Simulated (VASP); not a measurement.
# YbSe2 (Fm-3m) in VASP: further runs

YbSe2 is run at these levels: PBE, PBEsol; tasks: single point.

Program: VASP 6.6.1. These are calculated values, not measurements. Logs are shortened: lines on timing, memory, paths and dates and some standing lists are left out, and cuts for length are marked.

### 1 The cell of the first run

Symmetry: Fm-3m, No. 225, cubic system. Conventional cell: a = 6.690 Å, b = 6.690 Å, c = 6.690 Å, α = 90.00°, β = 90.00°, γ = 90.00°. Yb (site symmetry m-3m) has 8 Se at 2.90 Å within 3.8 Å. Se (site symmetry -43m) has 4 Yb at 2.90 Å and 6 Se at 3.34 Å within 3.8 Å.

### 2 Single point, PBE, collinear spin (24.95 Å³/atom)

INCAR reads:

```
SYSTEM = YbSe2
PREC = Accurate
ENCUT = 520
EDIFF = 1E-7
ISMEAR = 0
SIGMA = 0.05
LREAL = .FALSE.
LASPH = .TRUE.
NELM = 150
ALGO = Normal
ISIF = 2
LWAVE = .FALSE.
LCHARG = .TRUE.
ISPIN = 2
MAGMOM = 0.05 0 0
LORBIT = 11
LMAXMIX = 6
GGA = PE
LELF = .TRUE.
LVHAR = .TRUE.
NBANDS = 29
```

KPOINTS reads:

```
Automatic mesh
0
G
  10 10 10
  0 0 0
```

POSCAR reads:

```
YbSe2
1.0
    0.0000000000      3.3449267140      3.3449267140
    3.3449267140      0.0000000000      3.3449267140
    3.3449267140      3.3449267140      0.0000000000
Yb Se
1 2
Direct
    0.0000000000      0.0000000000      0.0000000000
    0.2500000000      0.2500000000      0.2500000000
    0.7500000000      0.7500000000      0.7500000000
```

Potentials or basis: VASP PAW PBE potentials, release 64 (Yb, Se).

Run with:

```bash
> cat potpaw_PBE.64/Yb/POTCAR potpaw_PBE.64/Se/POTCAR > POTCAR
> mpirun -np 1 vasp_std > vasp.out
```

OUTCAR:

```text
SYSTEM = YbSe2
   PREC = Accurate
   ENCUT = 520
   EDIFF = 1E-7
   ISMEAR = 0
   LREAL = .FALSE.
   LASPH = .TRUE.
   NELM = 150
   ISIF = 2
   ISPIN = 2
   LORBIT = 11
   GGA = PE

 ion  position               nearest neighbor table
   1  0.000  0.000  0.000-   2 2.90   3 2.90   3 2.90   3 2.90   3 2.90   2 2.90   2 2.90   2 2.90

   2  0.250  0.250  0.250-   1 2.90   1 2.90   1 2.90   1 2.90
   3  0.750  0.750  0.750-   1 2.90   1 2.90   1 2.90   1 2.90

  LATTYP: Found a face centered cubic cell.
 ALAT       =     6.6898534280

  Lattice vectors:

 A1 = (   0.0000000000,   3.3449267140,   3.3449267140)
 A2 = (   3.3449267140,   0.0000000000,   3.3449267140)
 A3 = (   3.3449267140,   3.3449267140,   0.0000000000)

Analysis of symmetry for initial positions (statically):
=====================================================================
 Subroutine PRICEL returns:
 Original cell was already a primitive cell.

 Routine SETGRP: Setting up the symmetry group for a
 face centered cubic supercell.

 Subroutine GETGRP returns: Found 48 space group operations
 (whereof 48 operations were pure point group operations)
 out of a pool of 48 trial point group operations.

The static configuration has the point symmetry O_h .

Analysis of symmetry for dynamics (positions and initial velocities):
=====================================================================
 Subroutine PRICEL returns:
 Original cell was already a primitive cell.

 Routine SETGRP: Setting up the symmetry group for a
 face centered cubic supercell.

 Subroutine GETGRP returns: Found 48 space group operations
 (whereof 48 operations were pure point group operations)
 out of a pool of 48 trial point group operations.

The dynamic configuration has the point symmetry O_h .

Analysis of structural, dynamic, and magnetic symmetry:
=====================================================================
 Subroutine PRICEL returns:
 Original cell was already a primitive cell.

 Routine SETGRP: Setting up the symmetry group for a
 face centered cubic supercell.

 Subroutine GETGRP returns: Found 48 space group operations
 (whereof 48 operations were pure point group operations)
 out of a pool of 48 trial point group operations.

The overall configuration has the point symmetry O_h .

 Subroutine INISYM returns: Found 48 space group operations
 (whereof 48 operations are pure point group operations),
 and found     1 'primitive' translations

----------------------------------------------------------------------------------------

                                     Primitive cell

  volume of cell :      74.8497

  direct lattice vectors                    reciprocal lattice vectors
     0.000000000  3.344926714  3.344926714    -0.149480106  0.149480106  0.149480106
     3.344926714  0.000000000  3.344926714     0.149480106 -0.149480106  0.149480106
     3.344926714  3.344926714  0.000000000     0.149480106  0.149480106 -0.149480106

  length of vectors
     4.730440724  4.730440724  4.730440724     0.258907138  0.258907138  0.258907138

  position of ions in fractional coordinates (direct lattice)
     0.000000000  0.000000000  0.000000000
     0.250000000  0.250000000  0.250000000
     0.750000000  0.750000000  0.750000000

  ion indices of the primitive-cell ions
   primitive index   ion index
                 1           1
                 2           2
                 3           3

----------------------------------------------------------------------------------------

 KPOINTS: Automatic mesh

Automatic generation of k-mesh.
 Grid dimensions read from file:
 generate k-points for:   10   10   10

 Generating k-lattice:

  Cartesian coordinates                     Fractional coordinates (reciprocal lattice)
    -0.014948011  0.014948011  0.014948011     0.100000000  0.000000000  0.000000000
     0.014948011 -0.014948011  0.014948011     0.000000000  0.100000000  0.000000000
     0.014948011  0.014948011 -0.014948011     0.000000000  0.000000000  0.100000000

  Length of vectors
     0.025890714  0.025890714  0.025890714

  Shift w.r.t. Gamma in fractional coordinates (k-lattice)
     0.000000000  0.000000000  0.000000000

 Subroutine IBZKPT returns following result:
 ===========================================

 Found     47 irreducible k-points:

 Following reciprocal coordinates:
            Coordinates               Weight
  0.000000  0.000000  0.000000      1.000000
  0.100000  0.000000  0.000000      8.000000
  0.200000  0.000000  0.000000      8.000000
  0.300000  0.000000  0.000000      8.000000
  0.400000  0.000000  0.000000      8.000000
  0.500000  0.000000  0.000000      4.000000
[... 16 lines left out ...]
  0.300000  0.300000  0.000000      6.000000
  0.400000  0.300000  0.000000     24.000000
 [... further k-points ...]
   k-points           NKPTS =     47   k-points in BZ     NKDIM =     47   number of bands    NBANDS=     29
   number of dos      NEDOS =    301   number of ions     NIONS =      3
   total plane-waves  NPLWV =  46656
   dimension x,y,z NGX =    36 NGY =   36 NGZ =   36
   dimension x,y,z NGXF=    72 NGYF=   72 NGZF=   72
   ions per type =               1   2
   NGX,Y,Z   is equivalent  to a cutoff of  12.65, 12.65, 12.65 a.u.
   NGXF,Y,Z  is equivalent  to a cutoff of  25.30, 25.30, 25.30 a.u.
 SYSTEM =  YbSe2
   PREC   = accura    normal or accurate (medium, high low for compatibility)
   ISTART =      0    job   : 0-new  1-cont  2-samecut
   ICHARG =      2    charge: 1-file 2-atom 10-const
   ISPIN  =      2    spin polarized calculation?
   LNONCOLLINEAR =      F non collinear calculations
   LSORBIT =      F    spin-orbit coupling
   LASPH  =      T    aspherical Exc in radial PAW
   ENCUT  =  520.0 eV  38.22 Ry    6.18 a.u.   8.80  8.80  8.80*2*pi/ulx,y,z
   NELM   =    150;   NELMIN=  2; NELMDL= -5     # of ELM steps
   EDIFF  = 0.1E-06   stopping-criterion for ELM
   LREAL  =      F    real-space projection
   EDIFFG = 0.1E-05   stopping-criterion for IOM
   NSW    =      0    number of steps for IOM
   IBRION =     -1    ionic relax: 0-MD 1-quasi-New 2-CG
   NFREE  =      0    steps in history (QN), initial steepest desc. (CG)
   ISIF   =      2    stress and relaxation
   ISYM   =      2    0-nonsym 1-usesym 2-fastsym
   POTIM  = 0.5000    time-step for ionic-motion
   TEBEG  =    0.0;   TEEND  =   0.0 temperature during run
   PSTRESS=    0.0 pullay stress
   NELECT =      36.0000    total number of electrons
   NUPDOWN=      -1.0000    fix difference up-down
   EMIN   =  10.00;   EMAX   =-10.00  energy-range for DOS
   EFERMI =   0.00;   METHOD = LEGACY
   ISMEAR =     0;   SIGMA  =   0.05  broadening in eV -4-tet -1-fermi 0-gaus
   EFERMI_NEDOS =   21; number of points for ismear=-14 and -15
   IALGO  =     38    algorithm
   IMIX   =      4    mixing-type and parameters
     AMIX     =   0.40;   BMIX     =  1.00
     AMIX_MAG =   1.60;   BMIX_MAG =  1.00
  volume/ion in A,a.u.               =      24.95       168.37
  Fermi-wavevector in a.u.,A,eV,Ry     =   1.282662  2.423881 22.384619  1.645223
  Thomas-Fermi vector in A             =   2.414961
   LORBIT       =     11    0 simple, 1 ext, 2 COOP (PROOUT), +10 PAW based schemes
   GGA     = PE    functional components
   LHFCALC =     F    Hartree Fock is set to
   AEXX    =    0.0000 exact exchange contribution
   IVDW    =     0    specifies the selected vdW correction
   LEPSILON=     F    determine dielectric tensor
   LRPA    =     F    only Hartree local field effects (RPA)
 spin polarized calculation
 Gauss-broadening in eV      SIGMA  =   0.05
  energy-cutoff  :      520.00
  volume of cell :       74.85
 maximum number of plane-waves:      2044
   NGX = 17   NGY = 17   NGZ = 17

 number of electron      36.0000011 magnetization      -0.0187722

 number of electron      36.0000011 magnetization       0.0046403

 Free energy of the ion-electron system (eV)
  ---------------------------------------------------
  ext. energy  EPLUGINS =         0.00000000
  ---------------------------------------------------
  free energy    TOTEN  =       -13.78041817 eV

  energy without entropy =      -13.77263104  energy(sigma->0) =      -13.77652461

 E-fermi :   2.6099     XC(G=0):  -9.8361

 val. band max:        2.6067494502   @ k =   0.4000   0.3000   0.0000
 cond. band min:       2.6314306044   @ k =   0.4000   0.4000   0.0000
 fundamental gap:      0.0246811542
 Fermi energy:         2.6098646536

 spin component 1

 k-point     1 :       0.0000    0.0000    0.0000
  band No.  band energies     occupation
      1     -48.6007      1.00000
      2     -20.8238      1.00000
      3     -20.8238      1.00000
      4     -20.8238      1.00000
      5     -10.7816      1.00000
      6      -8.2847      1.00000
[... 21 lines left out ...]
     28      11.1263      0.00000
     29      12.8971      0.00000

 k-point     2 :       0.1000    0.0000    0.0000
  band No.  band energies     occupation
      1     -48.6006      1.00000
      2     -20.8298      1.00000
      3     -20.8245      1.00000
      4     -20.8245      1.00000
      5     -10.7113      1.00000
      6      -8.3650      1.00000
[... 21 lines left out ...]
     28      11.4352      0.00000
     29      13.4956      0.00000

 k-point     3 :       0.2000    0.0000    0.0000
  band No.  band energies     occupation
      1     -48.6005      1.00000
      2     -20.8452      1.00000
      3     -20.8264      1.00000
      4     -20.8264      1.00000
      5     -10.5138      1.00000
      6      -8.5757      1.00000
[... 638 lines left out ...]
      5     -10.0680      1.00000
      6      -8.9088      1.00000
[... 21 lines left out ...]
     28      13.5816      0.00000
     29      13.5816      0.00000

 k-point    24 :       0.4000    0.3000    0.0000
  band No.  band energies     occupation
      1     -48.6001      1.00000
      2     -20.8759      1.00000
      3     -20.8396      1.00000
      4     -20.8373      1.00000
      5      -9.8617      1.00000
      6      -9.0489      1.00000
[... 21 lines left out ...]
     28      13.3448      0.00000
     29      14.1184      0.00000

 [... further k-points ...]

 spin component 2

 k-point     1 :       0.0000    0.0000    0.0000
  band No.  band energies     occupation
      1     -48.5995      1.00000
      2     -20.8229      1.00000
      3     -20.8229      1.00000
      4     -20.8229      1.00000
      5     -10.7809      1.00000
      6      -8.2839      1.00000
[... 21 lines left out ...]
     28      11.1268      0.00000
     29      12.8974      0.00000

 k-point     2 :       0.1000    0.0000    0.0000
  band No.  band energies     occupation
      1     -48.5995      1.00000
      2     -20.8289      1.00000
      3     -20.8237      1.00000
      4     -20.8237      1.00000
      5     -10.7107      1.00000
      6      -8.3642      1.00000
[... 21 lines left out ...]
     28      11.4357      0.00000
     29      13.4960      0.00000

 k-point     3 :       0.2000    0.0000    0.0000
  band No.  band energies     occupation
      1     -48.5993      1.00000
      2     -20.8444      1.00000
      3     -20.8255      1.00000
      4     -20.8255      1.00000
      5     -10.5131      1.00000
      6      -8.5749      1.00000
[... 638 lines left out ...]
      5     -10.0673      1.00000
      6      -8.9080      1.00000
[... 21 lines left out ...]
     28      13.5822      0.00000
     29      13.5822      0.00000

 k-point    24 :       0.4000    0.3000    0.0000
  band No.  band energies     occupation
      1     -48.5989      1.00000
      2     -20.8751      1.00000
      3     -20.8387      1.00000
      4     -20.8365      1.00000
      5      -9.8610      1.00000
      6      -9.0481      1.00000
[... 21 lines left out ...]
     28      13.3452      0.00000
     29      14.0785      0.00000

 [... further k-points ...]

------------------------ aborting loop because EDIFF is reached ----------------------------------------

  FORCE on cell =-STRESS in cart. coord.  units (eV):
  Direction    XX          YY          ZZ          XY          YZ          ZX
  --------------------------------------------------------------------------------------
  -------------------------------------------------------------------------------------
  Total        1.7681247      1.7681247      1.7681247      0.0000000      0.0000000     -0.0000000
  in kB       37.8471909     37.8471909     37.8471909      0.0000000      0.0000000     -0.0000000
  external PRESSURE =      37.8471909 kB  Pullay stress =       0.0000000 kB

 VOLUME and BASIS-vectors are now :
 -----------------------------------------------------------------------------
  energy-cutoff  :      520.00
  volume of cell :       74.85
      direct lattice vectors                 reciprocal lattice vectors
     0.000000000  3.344926714  3.344926714    -0.149480106  0.149480106  0.149480106
     3.344926714  0.000000000  3.344926714     0.149480106 -0.149480106  0.149480106
     3.344926714  3.344926714  0.000000000     0.149480106  0.149480106 -0.149480106

 POSITION                                       TOTAL-FORCE (eV/Angst)
 -----------------------------------------------------------------------------------
      0.00000      0.00000      0.00000         0.000000     -0.000000      0.000000
      1.67246      1.67246      1.67246        -0.000000     -0.000000     -0.000000
      5.01739      5.01739      5.01739        -0.000000      0.000000      0.000000
 -----------------------------------------------------------------------------------
    total drift:                               -0.000000      0.000000      0.000000

  FREE ENERGIE OF THE ION-ELECTRON SYSTEM (eV)
  ---------------------------------------------------
  free  energy   TOTEN  =       -13.7804181717 eV

  energy  without entropy=      -13.7726310394  energy(sigma->0) =      -13.77652461

 total charge

# of ion       s       p       d       f       tot
--------------------------------------------------
    1        2.133   6.044   0.460  13.445  22.082
    2        1.475   2.336   0.022   0.000   3.833
    3        1.475   2.336   0.022   0.000   3.833
--------------------------------------------------
tot          5.083  10.715   0.505  13.445  29.747

 magnetization (x)

# of ion       s       p       d       f       tot
--------------------------------------------------
    1        0.000  -0.000   0.000   0.002   0.003
    2        0.000   0.001   0.000   0.000   0.001
    3        0.000   0.001   0.000   0.000   0.001
--------------------------------------------------
tot          0.000   0.001   0.000   0.002   0.004
```

It took 6.9 min on 1 thread of AMD EPYC 9R45 (Zen 5), shared host; peak memory 0.33 GiB.

Results:

| Item | Value |
| --- | --- |
| Free energy | -13.7804 eV |
| Pressure | 3.8 GPa |
| Band gap on the k mesh | zero (filled and empty bands overlap) |
| Net moment | 0.00 μB per cell |
| Valence electrons inside the program's atomic spheres | Yb 22.08; Se 3.83 |

Caveat: the cell stands under pressure; spin-orbit coupling is left out, which moves the levels of the heavy elements. With open d or f shells a metallic result of PBE can be an artefact of self-interaction; +U or a hybrid may open a gap.

### 3 Single point, PBE, collinear spin (25.35 Å³/atom)

This run uses another cell than the first one, of 25.35 Å³/atom.

INCAR reads:

```
ALGO     = Normal         # electronic algorithm
EDIFF    = 1E-6           # SCF threshold, eV
ENCUT    = 520            # plane-wave cutoff, eV
GGA      = PE             # functional
ISIF     = 2              # what is computed and relaxed
ISMEAR   = 0              # smearing method
ISPIN    = 2              # spin polarisation
LASPH    = True           # aspherical terms in the spheres
LCHARG   = False          # write CHGCAR
LMAXMIX  = 6              # l up to which the mixer works
LORBIT   = 11             # projections on sites
LREAL    = False          # projectors in reciprocal space
LWAVE    = False          # write WAVECAR
MAGMOM   = 0.05 0 0       # initial moments
NBANDS   = 29             # bands
NELM     = 150            # most SCF steps
PREC     = Accurate       # precision mode
SIGMA    = 0.05           # smearing width, eV
```

KPOINTS reads:

```
k-points
0
Gamma
  10 10 10
```

POSCAR reads:

```
YbSe2
1.0
    0.0000000000      3.3625319157      3.3625319157
    3.3625319157      0.0000000000      3.3625319157
    3.3625319157      3.3625319157      0.0000000000
Yb Se
1 2
Direct
    0.0000000000      0.0000000000      0.0000000000
    0.2500000000      0.2500000000      0.2500000000
    0.7500000000      0.7500000000      0.7500000000
```

Potentials or basis: VASP PAW PBE potentials, release 64 (Yb, Se).

Run with:

```bash
> cat potpaw_PBE.64/Yb/POTCAR potpaw_PBE.64/Se/POTCAR > POTCAR
> mpirun -np 1 vasp_std > vasp.out
```

Run time: 7.5 min. Hardware: 1 thread of AMD EPYC 9R45 (Zen 5), shared host; peak memory 0.34 GiB.

The run converged. Its results:

* Free energy: -13.8014 eV
* Pressure: 3.9 GPa
* Net moment: 0.06 μB per cell
* Site moments: Yb +0.04; Se +0.01 μB
* Valence electrons inside the program's atomic spheres: Yb 22.06; Se 3.83

Levels at points of the mesh, in eV from the Fermi level:
Spin up:
| k point | band 14 | band 15 | band 16 | band 17 | band 18 | band 19 | band 20 | band 21 | band 22 | band 23 |
| --- | --- | --- | --- | --- | --- | --- | --- | --- | --- | --- |
| (0.00, 0.00, 0.00) | -0.45 | -0.45 | -0.45 | 0.47 | 0.47 | 0.47 | 3.29 | 3.29 | 4.45 | 6.06 |
| (0.50, 0.00, 0.00) | -0.45 | -0.44 | -0.44 | -0.31 | -0.28 | -0.28 | 4.08 | 4.08 | 5.56 | 6.96 |
| (0.50, 0.50, 0.00) | -0.41 | -0.40 | -0.40 | -0.11 | -0.11 | 1.43 | 2.33 | 4.95 | 5.50 | 6.33 |
Spin down:
| k point | band 14 | band 15 | band 16 | band 17 | band 18 | band 19 | band 20 | band 21 | band 22 | band 23 |
| --- | --- | --- | --- | --- | --- | --- | --- | --- | --- | --- |
| (0.00, 0.00, 0.00) | -0.43 | -0.43 | -0.40 | 0.49 | 0.49 | 0.49 | 3.29 | 3.29 | 4.45 | 6.07 |
| (0.50, 0.00, 0.00) | -0.43 | -0.42 | -0.42 | -0.27 | -0.25 | -0.25 | 4.08 | 4.08 | 5.57 | 6.97 |
| (0.50, 0.50, 0.00) | -0.38 | -0.37 | -0.37 | -0.10 | -0.10 | 1.44 | 2.33 | 4.96 | 5.51 | 6.34 |

Caveat: the cell stands under pressure; spin-orbit coupling is left out, which moves the levels of the heavy elements. With open d or f shells a metallic result of PBE can be an artefact of self-interaction; +U or a hybrid may open a gap.

(Part 1 of 2 ends here.)

The gap in the log of VASP goes by the Fermi energy; the results here count the filled bands.